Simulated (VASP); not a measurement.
Input of a VASP 6.6.1 run:

INCAR

```
PREC = Accurate
ENCUT = 600
EDIFF = 1E-6
ISMEAR = 0
SIGMA = 0.2
LREAL = F
LASPH = T
NELM = 120
ALGO = Normal
ISIF = 2
LWAVE = F
LCHARG = F
GGA = PE
NBANDS = 28
GGA_COMPAT = F
```

File KPOINTS:

```
regular mesh
0
Gamma
  5 5 5
```

The input POSCAR:

```
Ag3Os
1.0
    0.0000000000      3.2299365098      3.2299365098
    3.2299365098      0.0000000000      3.2299365098
    3.2299365098      3.2299365098      0.0000000000
Ag Os
3 1
Direct
    0.7500000000      0.7500000000      0.7500000000
    0.0000000000      0.0000000000      0.0000000000
    0.2500000000      0.2500000000      0.2500000000
    0.5000000000      0.5000000000      0.5000000000
```

Potentials or basis: VASP PAW PBE potentials, release 64 (Ag, Os).

Launch:

```sh
$ cat potpaw_PBE.64/Ag/POTCAR potpaw_PBE.64/Os/POTCAR > POTCAR
$ mpirun -np 1 vasp_std > vasp.out
```

Question: Estimate the band gap on the k mesh.

Answer: Zero (an odd number of electrons rules out a gap without spin polarisation).

Question: Estimate the pressure.

Answer: -0.4 GPa.

Caveat: spin-orbit coupling is left out, which moves the levels of the heavy elements.

Time and hardware: the PBE single point behind this (4 atoms in its input) took 26 s on one MPI rank of Intel Xeon 8481C. The host was shared with other jobs.
